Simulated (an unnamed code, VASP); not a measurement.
SrCaTe2 in VASP and in the unnamed code

```xyz
4
Lattice="2.3130 1.3354 7.5590 -2.3130 1.3354 7.5590 0.0000 -2.6708 7.5590" Properties=species:S:1:pos:R:3 pbc="T T T"
Sr    2.3130    1.3354    7.5590
Ca    0.0000    0.0000   11.3385
Te    0.0000    0.0000    5.5728
Te    0.0000    0.0000   17.1042
```

Alike in both runs: task single point; functional r2SCAN; k mesh 6 × 6 × 6; no spin polarisation.

```csv
,VASP,unnamed code
version,VASP 6.6.1,unnamed code
potentials or method,"VASP PAW PBE potentials, release 64 (Sr_sv, Ca_sv, Te)","plane waves, PAW"
plane-wave cutoff (eV),520,500
occupations,"gaussian, width 0.01 eV",fixed
valence electrons in the cell,32,52
```

```csv
,VASP,unnamed code,unnamed code less VASP
gap on the k mesh at the Fermi level (eV),2.03,2.05,+0.018
pressure (GPa),0.1,0.0,-0.13
rms of the force components (eV/Å),0.003,0.001,-0.0020
```

VASP's potentials were made for PBE, not for r2SCAN. Atom by atom the forces differ by 0.002 eV/Å (rms over components). VASP's potentials hold 32 valence electrons a cell and the unnamed code's 52, so a difference there can come from the potentials and not from the codes.

Spin-orbit coupling is off throughout.

Cost of the runs:

|  | VASP | unnamed code |
| --- | --- | --- |
| wall time | not given | 10 s |
| run on | 1 core | 2 threads |
| processor | Intel Xeon 6975P-C (Granite Rapids) | Arm Neoverse V1 |
| launch command | `mpirun -np 1 vasp_std > vasp.out` | `dft run input.yaml --threads 2 --pin off --max-ram 2764MiB --backend cpu --events-out ev --progress --plain --runs-dir out` |

Each time is that of a single run on a shared host, so it is rough. A run may also have computed things that aren't shown. The unnamed code was a development build. These times show the scale of the cost.
